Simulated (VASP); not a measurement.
# Si3Se2 (Cmm2) in VASP: single point with PBE

Aim: the single point of Si3Se2 with PBE.

Everything below comes from runs of VASP 6.6.1. Logs are shortened: lines on timing, memory, paths and dates and some standing lists are left out, and cuts for length are marked.

### Step 1. The cell of the first run

The structure is orthorhombic, space group Cmm2 (No. 35). The conventional cell has a = 5.322 Å, b = 6.692 Å, c = 6.662 Å, α = 90.00°, β = 90.00°, γ = 90.00°. Si (site symmetry 2) has 1 Se at 2.30 Å and 4 Si at 2.48 to 2.66 Å within 3.0 Å. Si (site symmetry mm2) has 4 Si at 2.48 Å within 3.3 Å. Se (site symmetry 2) has 1 Si at 2.30 Å and 2 Se at 2.66 Å within 3.0 Å.

The cell was generated, and may not be a known phase.

### Step 2. Single point, PBE

Input file INCAR:

```
ALGO = Normal ; EDIFF = 1E-6
ENCUT = 500 ; GGA = PE
GGA_COMPAT = False ; ISIF = 2
ISMEAR = 0 ; LASPH = True
LCHARG = True ; LELF = True
LREAL = False ; LVHAR = True
LWAVE = False ; NBANDS = 20
NELM = 120 ; PREC = Accurate
SIGMA = 0.2
```

Input file KPOINTS:

```
k-points
0
Gamma
  4 4 3
```

Input file POSCAR:

```
Si3Se2
1.0
    2.6611748042     -3.3461187394      0.0000000000
    2.6611748042      3.3461187394      0.0000000000
    0.0000000000      0.0000000000      6.6616943850
Si Se
3 2
Direct
    0.0000000000      0.5000000000      0.9702854095
    0.5000000000      0.0000000000      0.9702854095
    0.0000000000      0.0000000000      0.1589386004
    0.0000000000      0.5000000000      0.6254926904
    0.5000000000      0.0000000000      0.6254926904
```

Potentials or basis: VASP PAW PBE potentials, release 64 (Si, Se).

Launch:

```bash
> cat potpaw_PBE.64/Si/POTCAR potpaw_PBE.64/Se/POTCAR > POTCAR
> mpirun -np 1 vasp_std > vasp.out
```

OUTCAR:

```text
EDIFF = 1E-6
   ENCUT = 500
   GGA = PE
   ISIF = 2
   ISMEAR = 0
   LASPH = True
   LREAL = False
   NELM = 120
   PREC = Accurate

 ion  position               nearest neighbor table
   1  0.000  0.500  0.970-   4 2.30   3 2.48   3 2.48   2 2.66   2 2.66
   2  0.500  0.000  0.970-   5 2.30   3 2.48   3 2.48   1 2.66   1 2.66
   3  0.000  0.000  0.159-   1 2.48   2 2.48   1 2.48   2 2.48
   4  0.000  0.500  0.625-   1 2.30   5 2.66   5 2.66
   5  0.500  0.000  0.625-   2 2.30   4 2.66   4 2.66

  LATTYP: Found a base centered orthorhombic cell.
 ALAT       =     5.3223496084
 B/A-ratio  =     1.2573840449
 C/A-ratio  =     1.2516453963

  Lattice vectors:

 A1 = (   2.6611748042,  -3.3461187394,   0.0000000000)
 A2 = (   2.6611748042,   3.3461187394,   0.0000000000)
 A3 = (   0.0000000000,   0.0000000000,   6.6616943850)

Analysis of symmetry for initial positions (statically):
=====================================================================
 Subroutine PRICEL returns:
 Original cell was already a primitive cell.

 Routine SETGRP: Setting up the symmetry group for a
 base centered orthorhombic supercell.

 Subroutine GETGRP returns: Found  4 space group operations
 (whereof  4 operations were pure point group operations)
 out of a pool of  8 trial point group operations.

The static configuration has the point symmetry C_2v.

Analysis of symmetry for dynamics (positions and initial velocities):
=====================================================================
 Subroutine PRICEL returns:
 Original cell was already a primitive cell.

 Routine SETGRP: Setting up the symmetry group for a
 base centered orthorhombic supercell.

 Subroutine GETGRP returns: Found  4 space group operations
 (whereof  4 operations were pure point group operations)
 out of a pool of  8 trial point group operations.

The dynamic configuration has the point symmetry C_2v.

 Subroutine INISYM returns: Found  4 space group operations
 (whereof  4 operations are pure point group operations),
 and found     1 'primitive' translations

----------------------------------------------------------------------------------------

                                     Primitive cell

  volume of cell :     118.6395

  direct lattice vectors                    reciprocal lattice vectors
     2.661174804 -3.346118739  0.000000000     0.187886943 -0.149426855  0.000000000
     2.661174804  3.346118739  0.000000000     0.187886943  0.149426855  0.000000000
     0.000000000  0.000000000  6.661694385     0.000000000  0.000000000  0.150111960

  length of vectors
     4.275320100  4.275320100  6.661694385     0.240062260  0.240062260  0.150111960

  position of ions in fractional coordinates (direct lattice)
     0.000000000  0.500000000  0.970285410
     0.500000000  0.000000000  0.970285410
     0.000000000  0.000000000  0.158938600
     0.000000000  0.500000000  0.625492690
     0.500000000  0.000000000  0.625492690

  ion indices of the primitive-cell ions
   primitive index   ion index
                 1           1
                 2           2
                 3           3
                 4           4
                 5           5

----------------------------------------------------------------------------------------

 KPOINTS: k-points

Automatic generation of k-mesh.
 Grid dimensions read from file:
 generate k-points for:    4    4    3

 Generating k-lattice:

  Cartesian coordinates                     Fractional coordinates (reciprocal lattice)
     0.046971736 -0.037356714  0.000000000     0.250000000  0.000000000  0.000000000
     0.046971736  0.037356714  0.000000000     0.000000000  0.250000000  0.000000000
     0.000000000  0.000000000  0.050037320     0.000000000  0.000000000  0.333333333

  Length of vectors
     0.060015565  0.060015565  0.050037320

  Shift w.r.t. Gamma in fractional coordinates (k-lattice)
     0.000000000  0.000000000  0.000000000

 Subroutine IBZKPT returns following result:
 ===========================================

 Found     14 irreducible k-points:

 Following reciprocal coordinates:
            Coordinates               Weight
  0.000000  0.000000  0.000000      1.000000
  0.250000  0.000000  0.000000      4.000000
  0.500000  0.000000  0.000000      2.000000
  0.250000  0.250000  0.000000      2.000000
  0.500000  0.250000  0.000000      4.000000
 -0.250000  0.250000  0.000000      2.000000
  0.500000  0.500000  0.000000      1.000000
  0.000000  0.000000  0.333333      2.000000
  0.250000  0.000000  0.333333      8.000000
  0.500000  0.000000  0.333333      4.000000
  0.250000  0.250000  0.333333      4.000000
  0.500000  0.250000  0.333333      8.000000
 -0.250000  0.250000  0.333333      4.000000
  0.500000  0.500000  0.333333      2.000000
   k-points           NKPTS =     14   k-points in BZ     NKDIM =     14   number of bands    NBANDS=     20
   number of dos      NEDOS =    301   number of ions     NIONS =      5
   total plane-waves  NPLWV =  51200
   dimension x,y,z NGX =    32 NGY =   32 NGZ =   50
   dimension x,y,z NGXF=    64 NGYF=   64 NGZF=  100
   ions per type =               3   2
   NGX,Y,Z   is equivalent  to a cutoff of  12.44, 12.44, 12.48 a.u.
   NGXF,Y,Z  is equivalent  to a cutoff of  24.89, 24.89, 24.96 a.u.
 SYSTEM =  unknown system
   PREC   = accura    normal or accurate (medium, high low for compatibility)
   ISTART =      0    job   : 0-new  1-cont  2-samecut
   ICHARG =      2    charge: 1-file 2-atom 10-const
   ISPIN  =      1    spin polarized calculation?
   LNONCOLLINEAR =      F non collinear calculations
   LSORBIT =      F    spin-orbit coupling
   LASPH  =      T    aspherical Exc in radial PAW
   ENCUT  =  500.0 eV  36.75 Ry    6.06 a.u.   7.79  7.79 12.15*2*pi/ulx,y,z
   NELM   =    120;   NELMIN=  2; NELMDL= -5     # of ELM steps
   EDIFF  = 0.1E-05   stopping-criterion for ELM
   LREAL  =      F    real-space projection
   EDIFFG = 0.1E-04   stopping-criterion for IOM
   NSW    =      0    number of steps for IOM
   IBRION =     -1    ionic relax: 0-MD 1-quasi-New 2-CG
   NFREE  =      0    steps in history (QN), initial steepest desc. (CG)
   ISIF   =      2    stress and relaxation
   ISYM   =      2    0-nonsym 1-usesym 2-fastsym
   POTIM  = 0.5000    time-step for ionic-motion
   TEBEG  =    0.0;   TEEND  =   0.0 temperature during run
   PSTRESS=    0.0 pullay stress
   NELECT =      24.0000    total number of electrons
   NUPDOWN=      -1.0000    fix difference up-down
   EMIN   =  10.00;   EMAX   =-10.00  energy-range for DOS
   EFERMI =   0.00;   METHOD = LEGACY
   ISMEAR =     0;   SIGMA  =   0.20  broadening in eV -4-tet -1-fermi 0-gaus
   EFERMI_NEDOS =   21; number of points for ismear=-14 and -15
   IALGO  =     38    algorithm
   IMIX   =      4    mixing-type and parameters
     AMIX     =   0.40;   BMIX     =  1.00
     AMIX_MAG =   1.60;   BMIX_MAG =  1.00
  volume/ion in A,a.u.               =      23.73       160.12
  Fermi-wavevector in a.u.,A,eV,Ry     =   0.961027  1.816077 12.565963  0.923572
  Thomas-Fermi vector in A             =   2.090363
   LORBIT       =      0    0 simple, 1 ext, 2 COOP (PROOUT), +10 PAW based schemes
   GGA     = PE    functional components
   LHFCALC =     F    Hartree Fock is set to
   AEXX    =    0.0000 exact exchange contribution
   IVDW    =     0    specifies the selected vdW correction
   LEPSILON=     F    determine dielectric tensor
   LRPA    =     F    only Hartree local field effects (RPA)
 non-spin polarized calculation
 Gauss-broadening in eV      SIGMA  =   0.20
  energy-cutoff  :      500.00
  volume of cell :      118.64
 maximum number of plane-waves:      3028
   NGX = 15   NGY = 15   NGZ = 25

 number of electron      24.0000004 magnetization

 Free energy of the ion-electron system (eV)
  ---------------------------------------------------
  ext. energy  EPLUGINS =         0.00000000
  ---------------------------------------------------
  free energy    TOTEN  =       -21.70650015 eV

  energy without entropy =      -21.66220373  energy(sigma->0) =      -21.68435194

 E-fermi :   4.2067     XC(G=0):  -9.0132

 val. band max:        4.1387075130   @ k =   0.5000   0.2500   0.3333
 cond. band min:       4.2743650266   @ k =   0.0000   0.0000   0.3333
 fundamental gap:      0.1356575136
 Fermi energy:         4.2067455467

 k-point     1 :       0.0000    0.0000    0.0000
  band No.  band energies     occupation
      1     -10.8591      2.00000
      2      -7.2298      2.00000
      3      -6.7857      2.00000
      4      -2.5770      2.00000
      5      -1.6963      2.00000
      6      -0.2168      2.00000
[... 12 lines left out ...]
     19       8.1599      0.00000
     20       9.4233      0.00000

 k-point     2 :       0.2500    0.0000    0.0000
  band No.  band energies     occupation
      1     -10.4861      2.00000
      2      -8.0447      2.00000
      3      -6.3588      2.00000
      4      -2.7189      2.00000
      5      -1.9310      2.00000
      6      -0.4170      2.00000
[... 12 lines left out ...]
     19       9.2920      0.00000
     20      10.0772      0.00000

 k-point     3 :       0.5000    0.0000    0.0000
  band No.  band energies     occupation
      1      -9.4571      2.00000
      2      -9.4295      2.00000
      3      -5.5527      2.00000
      4      -4.1068      2.00000
      5      -1.5400      2.00000
      6      -0.1549      2.00000
[... 12 lines left out ...]
     19       9.6099      0.00000
     20      10.5220      0.00000

 k-point     4 :       0.2500    0.2500    0.0000
  band No.  band energies     occupation
      1      -9.7698      2.00000
      2      -9.0596      2.00000
      3      -5.7471      2.00000
      4      -3.3909      2.00000
      5      -2.1563      2.00000
      6      -0.4926      2.00000
[... 199 lines left out ...]
 k-point    13 :      -0.2500    0.2500    0.3333
  band No.  band energies     occupation
      1     -10.5120      2.00000
      2      -7.5820      2.00000
      3      -6.2979      2.00000
      4      -2.5681      2.00000
      5      -1.7194      2.00000
      6      -1.5400      2.00000
[... 12 lines left out ...]
     19       9.5127      0.00000
     20      10.6947      0.00000

 k-point    14 :       0.5000    0.5000    0.3333
  band No.  band energies     occupation
      1     -10.1286      2.00000
      2      -7.8888      2.00000
      3      -4.7269      2.00000
      4      -4.2939      2.00000
      5      -2.1915      2.00000
      6      -2.1618      2.00000
[... 12 lines left out ...]
     19      10.6299      0.00000
     20      11.3064      0.00000

------------------------ aborting loop because EDIFF is reached ----------------------------------------

  FORCE on cell =-STRESS in cart. coord.  units (eV):
  Direction    XX          YY          ZZ          XY          YZ          ZX
  --------------------------------------------------------------------------------------
  -------------------------------------------------------------------------------------
  Total        0.1660704     -0.0272871      0.5235191      0.0000000      0.0000000      0.0000000
  in kB        2.2427113     -0.3685012      7.0699062      0.0000000      0.0000000      0.0000000
  external PRESSURE =       2.9813721 kB  Pullay stress =       0.0000000 kB

 VOLUME and BASIS-vectors are now :
 -----------------------------------------------------------------------------
  energy-cutoff  :      500.00
  volume of cell :      118.64
      direct lattice vectors                 reciprocal lattice vectors
     2.661174804 -3.346118739  0.000000000     0.187886943 -0.149426855  0.000000000
     2.661174804  3.346118739  0.000000000     0.187886943  0.149426855  0.000000000
     0.000000000  0.000000000  6.661694385     0.000000000  0.000000000  0.150111960

 POSITION                                       TOTAL-FORCE (eV/Angst)
 -----------------------------------------------------------------------------------
      1.33059      1.67306      6.46374         0.000000      0.000000      0.006271
      1.33059     -1.67306      6.46374         0.000000      0.000000      0.006271
      0.00000      0.00000      1.05880        -0.000000      0.000000     -0.030055
      1.33059      1.67306      4.16684        -0.000000      0.000000      0.008756
      1.33059     -1.67306      4.16684         0.000000      0.000000      0.008756
 -----------------------------------------------------------------------------------
    total drift:                                0.000000     -0.000000     -0.000335

  FREE ENERGIE OF THE ION-ELECTRON SYSTEM (eV)
  ---------------------------------------------------
  free  energy   TOTEN  =       -21.7065001536 eV

  energy  without entropy=      -21.6622037319  energy(sigma->0) =      -21.68435194
```

It took 42 s on 1 thread of Intel Xeon 8481C, shared host; peak memory 0.22 GiB.

Results:

* Free energy: -21.7065 eV
* Pressure: 0.3 GPa
* Largest force: 0.030 eV/Å
* Band gap on the k mesh: zero (bands 12 and 13 overlap by 1.81 eV)

Forces on the atoms (eV/Å):
```
Si   0.000  0.000  0.006
Si   0.000  0.000  0.006
Si   0.000  0.000 -0.030
Se   0.000  0.000  0.009
Se   0.000  0.000  0.009
```

Stress tensor (GPa, compression positive):
```
 0.22  0.00  0.00
 0.00 -0.04  0.00
 0.00  0.00  0.71
```

Caveat: the k points lie up to 0.38 Å⁻¹ apart, too coarse for converged energies and pressures of a metal.

The gap in the log of VASP goes by the Fermi energy; the results here count the filled bands.